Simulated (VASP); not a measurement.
Here is a VASP 6.6.1 calculation.

INCAR

```
SYSTEM = Cu
PREC = Accurate
ENCUT = 600
EDIFF = 1E-7
ISMEAR = 0
SIGMA = 0.1
LREAL = .FALSE.
LASPH = .TRUE.
NELM = 120
ALGO = Normal
ISIF = 3
LWAVE = .FALSE.
LCHARG = .FALSE.
GGA = PS
IVDW = 12
IBRION = 2
NSW = 100
EDIFFG = -0.002
GGA_COMPAT = .FALSE.
NELMIN = 4
```

File KPOINTS:

```
Automatic mesh
0
G
  20 20 20
  0 0 0
```

Contents of POSCAR:

```
Cu
1.0
    0.0000000000      1.7850000000      1.7850000000
    1.7850000000      0.0000000000      1.7850000000
    1.7850000000      1.7850000000      0.0000000000
Cu
1
Direct
    0.0000000000      0.0000000000      0.0000000000
```

Potentials or basis: VASP PAW PBE potentials, release 64 (Cu).

Command:

```console
$ cat potpaw_PBE.64/Cu/POTCAR > POTCAR
$ mpirun -np 1 vasp_std > vasp.out
```

(1) Predict the dispersion energy per atom.

(2) What does it give for the space group after relaxing (to 0.1 Å)?

(3) Estimate the band gap on the k mesh.

## Answers

(1) -0.571 eV.

(2) Fm-3m (No. 225).

(3) zero (an odd number of electrons rules out a gap without spin polarisation).

Timing: the PBEsol+D3(BJ) cell relaxation behind this took 56 s (wall time) on one MPI rank of Intel Xeon 8481C. The host was shared, so the time is rough.
